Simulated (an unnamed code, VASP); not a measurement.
**W2C: VASP beside the unnamed code**

```
W C
1.0
     0.00000    0.00000    4.64193
     4.55225    2.62824    0.00000
    -4.55225    2.62824    0.00000
W C
6 3
Direct
  0.25430 0.33333 0.33333
  0.25430 0.66667 0.00000
  0.25430 0.00000 0.66667
  0.74570 0.33333 0.00000
  0.74570 0.66667 0.66667
  0.74570 0.00000 0.33333
  0.00000 0.66667 0.33333
  0.00000 0.00000 0.00000
  0.00000 0.33333 0.66667
```

Alike in both runs: functional PBEsol; k mesh 8 × 12 × 12; occupations gaussian, width 0.1 eV; no spin polarisation.

The unnamed code relaxed the structure, and its values are those at the end. VASP's run is a single point on that final structure, the one shown.

|  | VASP | unnamed code |
| --- | --- | --- |
| version | VASP 6.6.1 | unnamed code |
| potentials or method | VASP PAW PBE potentials, release 64 (W_sv, C) | scalar-relativistic, plane waves, PAW |
| plane-wave cutoff (eV) | 600 | 420 |
| valence electrons in the cell | 96 | 96 |

|  | VASP | unnamed code | unnamed code less VASP |
| --- | --- | --- | --- |
| gap on the k mesh at the Fermi level (eV) | none | none | - |
| pressure (GPa) | 0.9 | -0.1 | -0.98 |
| rms of the force components (eV/Å) | 0.028 | 0.002 | -0.0261 |

VASP's potentials were made for PBE, not for PBEsol. A gap of «none» marks a metal or a gap that the smearing closes.

Spin-orbit coupling is off throughout.

Run times:

|  | VASP | unnamed code |
| --- | --- | --- |
| wall time | not given | 86 s |
| run on | 1 core | 2 threads |
| processor | Intel Xeon 6975P-C (Granite Rapids) | Arm Neoverse V2 |
| launch command | `mpirun -np 1 vasp_std > vasp.out` | `dft run input.yaml --threads 2 --pin off --max-ram 5120MiB --backend cpu --events-out ev --progress --plain --runs-dir out` |

Each time is that of a single run on a host shared with other jobs, which can slow it. The unnamed code's time covers its whole relaxation, of 4 steps. The unnamed code was a development build.
